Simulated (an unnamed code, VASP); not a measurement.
**One calculation of TiO2, two programs**

The input INCAR:

```
SYSTEM = TiO2
  PREC = Accurate
  ENCUT = 520
  EDIFF = 1E-6
  ISMEAR = 0
  SIGMA = 0.02
  LREAL = .FALSE.
  LASPH = .TRUE.
  NELM = 120
  ALGO = Normal
  ISIF = 2
  LWAVE = .FALSE.
  LCHARG = .FALSE.
  LDIPOL = .TRUE.
  IDIPOL = 3
  DIPOL = 0.5 0.5 0.500
  GGA = PE
  IVDW = 12
  NBANDS = 19
  GGA_COMPAT = .FALSE.
  NELMDL = -8
```

Contents of KPOINTS:

```
Automatic mesh
0
G
  12 12 1
  0 0 0
```

POSCAR

```
TiO2
1.0
    2.6980000000      0.0000000000      0.0000000000
   -1.3490000000      2.3365365394      0.0000000000
    0.0000000000      0.0000000000     32.0000000000
Ti O
1 2
Direct
    0.0000000000      0.0000000000      0.5000000000
    0.3333333333      0.6666666667      0.5324843750
    0.3333333333      0.6666666667      0.4675156250
```

Input for the unnamed code:

```yaml
crystal:
  lattice:
    - [2.698, 0.0, 0.0]
    - [-1.349, 2.3365365394, 0.0]
    - [0.0, 0.0, 32.0]
  atoms:
    - { symbol: Ti, position: [0.0, 0.0, 0.5] }
    - { symbol: O, position: [0.3333333333, 0.6666666667, 0.532484375] }
    - { symbol: O, position: [0.3333333333, 0.6666666667, 0.467515625] }
  periodic: [true, true, false]
basis:
  ecutwfc: 420
kpoints:
  mp_grid: { grid: [12, 12, 1] }
hamiltonian:
  xc: pbe
  pseudopotentials: { kind: paw, paw: { folder: soft_1 } }
  dispersion: d3bj
scf:
  occupations: { method: gaussian, width: 0.02 }
output:
  forces: true
  stress: true
  eigenvalues: true
```

Alike in both runs: task single point; functional PBE; dispersion D3(BJ); k mesh 12 × 12 × 1; occupations gaussian, width 0.02 eV; no spin polarisation.

|  | VASP | unnamed code |
| --- | --- | --- |
| version | VASP 6.6.1 | unnamed code |
| potentials or method | VASP PAW PBE potentials, release 64 (Ti_sv, O) | scalar-relativistic, plane waves, PAW |
| plane-wave cutoff (eV) | 520 | 420 |
| valence electrons in the cell | 24 | 24 |

```csv
,VASP,unnamed code,unnamed code less VASP
gap on the k mesh at the Fermi level (eV),1.26,1.29,+0.030
least direct gap on the mesh (eV),1.48,1.51,+0.035
rms of the force components (eV/Å),2.253,2.198,-0.0548
```

Atom by atom the forces differ by 0.055 eV/Å (rms over components).

Cost of the runs:

- unnamed code: 8.7 s of wall time on 1 thread of an Arm Neoverse V1, started by `dft run input.yaml --threads 1 --pin off --max-ram 3072MiB --backend cpu --events-out ev --progress --plain --runs-dir out`.

Each run was timed once on a shared host, so it is rough. A run may also have computed things that aren't shown. The unnamed code was a development build.
